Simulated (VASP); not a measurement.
Set up this calculation in VASP 6.6.1, as the native input.

| Property | Result |
| --- | --- |
| Task | single point |
| Functional | PBEsol |
| Potentials or basis | VASP PAW PBE potentials, release 64 (P) |
| Cutoff | 500 eV |
| k mesh | 14 × 14 × 11 |
| Occupations | fermi-dirac, width 0.1 eV |
| Spin | no spin polarisation |
| Dipole correction | no |
| Further INCAR settings | ALGO = Normal; EDIFF = 1e-06; NBANDS = 12 |

The structure of P lies in POSCAR:

```
P
1.0
   -2.3586112480      2.6940725864      1.2322641778
    2.6940725864     -2.3586112480      1.2322641778
    2.2674185913      2.2674185913     -0.6178661223
P
2
Direct
    0.9752700720      0.0247299280      1.0000000000
    0.7747299280      0.2252700720      0.5000000000
```

One way to write it, as run:

INCAR

```
PREC = Accurate
ENCUT = 500
EDIFF = 1E-6
ISMEAR = -1
SIGMA = 0.1
LREAL = False
LASPH = True
NELM = 120
ALGO = Normal
ISIF = 2
LWAVE = False
LCHARG = False
GGA = PS
NBANDS = 12
GGA_COMPAT = False
```

KPOINTS

```
Automatic mesh
0
Gamma
  14 14 11
```

Potentials or basis: VASP PAW PBE potentials, release 64 (P).

Launch:

```sh
$ cat potpaw_PBE.64/P/POTCAR > POTCAR
$ mpirun -np 1 vasp_std > vasp.out
```

Results of the run:

```json
{
 "Pressure": "9.9 GPa",
 "Largest force": "0.696 eV/Å",
 "Band gap on the k mesh": "zero (bands 5 and 6 overlap by 9.27 eV)"
}
```

Caveat: the cell stands under pressure; the PAW data sets were made with another functional, which shifts forces and pressure a little.

Wall time 2.6 min on 1 thread of Oxide Virtual Turin-like Processor, with other jobs on the host, peak memory 0.23 GiB.
